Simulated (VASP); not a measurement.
Write the native input for VASP 6.6.1 that does the following.

* Task: relaxation of the atoms
* Functional: PBE
* Potentials or basis: VASP PAW PBE potentials, release 64 (Mo_sv)
* Cutoff: 520 eV
* k mesh: 12 × 12 × 1
* Occupations: fermi-dirac, width 0.08 eV
* Spin: no spin polarisation
* Dipole correction: yes
* Further INCAR settings: ALGO = Normal; EDIFF = 1e-07; IBRION = 2; EDIFFG = -0.01; NSW = 60

The structure of Mo lies in POSCAR:

```
Mo
1.0
    3.1607300689      0.0000000000      0.0000000000
    0.0000000000      3.1607300689      0.0000000000
    0.0000000000      0.0000000000     19.1607000000
Mo
3
Direct
    0.0000000000      0.0000000000      0.4175204959
    0.5000000000      0.5000000000      0.5000000000
    0.0000000000      0.0000000000      0.5824795041
```

The input as run:

INCAR

```
SYSTEM = Mo
PREC = Accurate ; ENCUT = 520
EDIFF = 1E-7 ; ISMEAR = -1
SIGMA = 0.08 ; LREAL = .FALSE.
LASPH = .TRUE. ; NELM = 80
ALGO = Normal ; ISIF = 2
LWAVE = .FALSE. ; LCHARG = .FALSE.
LDIPOL = .TRUE. ; IDIPOL = 3
DIPOL = 0.5 0.5 0.500 ; GGA = PE
IBRION = 2 ; NSW = 60
EDIFFG = -0.01
```

KPOINTS

```
regular mesh
0
G
  12 12 1
  0 0 0
```

Potentials or basis: VASP PAW PBE potentials, release 64 (Mo_sv).

Launch:

```sh
$ cat potpaw_PBE.64/Mo_sv/POTCAR > POTCAR
$ mpirun -np 1 vasp_std > vasp.out
```

Results of the run:

The energy gained by relaxing is 55.2 meV/atom, the ionic steps are 4 and the largest force after relaxing is 0.006 eV/Å. The band gap on the k mesh is zero (bands 21 and 22 overlap by 1.36 eV).

Wall time 12 min on 1 thread of AMD EPYC (Zen 3), with other jobs on the host, peak memory 0.31 GiB.
